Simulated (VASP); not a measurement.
Here is a VASP 6.6.1 calculation.

File POSCAR:

```
Y
1.0
   -2.0268368670      2.0268368670      2.0268368670
    2.0268368670     -2.0268368670      2.0268368670
    2.0268368670      2.0268368670     -2.0268368670
Y
1
Direct
    0.0000000000      0.0000000000      0.0000000000
```

INCAR.step1

```
SYSTEM = Y
PREC = Accurate
ENCUT = 520
ISMEAR = 0
SIGMA = 0.05
LREAL = .FALSE.
LASPH = .TRUE.
NELM = 100
NBANDS = 12
GGA = PE
ALGO = Normal
EDIFF = 1E-4
LWAVE = .TRUE.
LCHARG = .FALSE.
```

Contents of INCAR.step2:

```
SYSTEM = Y
PREC = Accurate
ENCUT = 520
EDIFF = 1E-6
ISMEAR = 0
SIGMA = 0.05
LREAL = .FALSE.
LASPH = .TRUE.
NELM = 100
ALGO = Normal
ISIF = 2
LWAVE = .FALSE.
LCHARG = .FALSE.
METAGGA = R2SCAN
LMIXTAU = .TRUE.
NBANDS = 12
ISTART = 1
```

Contents of KPOINTS:

```
regular mesh
0
G
  15 15 15
  0 0 0
```

Potentials or basis: VASP PAW PBE potentials, release 64 (Y_sv).

Run with:

```console
$ cat potpaw_PBE.64/Y_sv/POTCAR > POTCAR
$ cp INCAR.step1 INCAR
$ mpirun -np 1 vasp_std > vasp.out
$ cp INCAR.step2 INCAR
$ mpirun -np 1 vasp_std > vasp.out
```

Task: Predict the pressure.

Result: 0.5 GPa.

Task: Predict the band gap on the k mesh.

Result: Zero (an odd number of electrons rules out a gap without spin polarisation).

Caveat: the PAW data sets were made with another functional, which shifts forces and pressure a little.

The r2SCAN single point behind this took 2.5 min on one MPI rank of AMD EPYC 9R45 (Zen 5). The host was shared with other jobs.
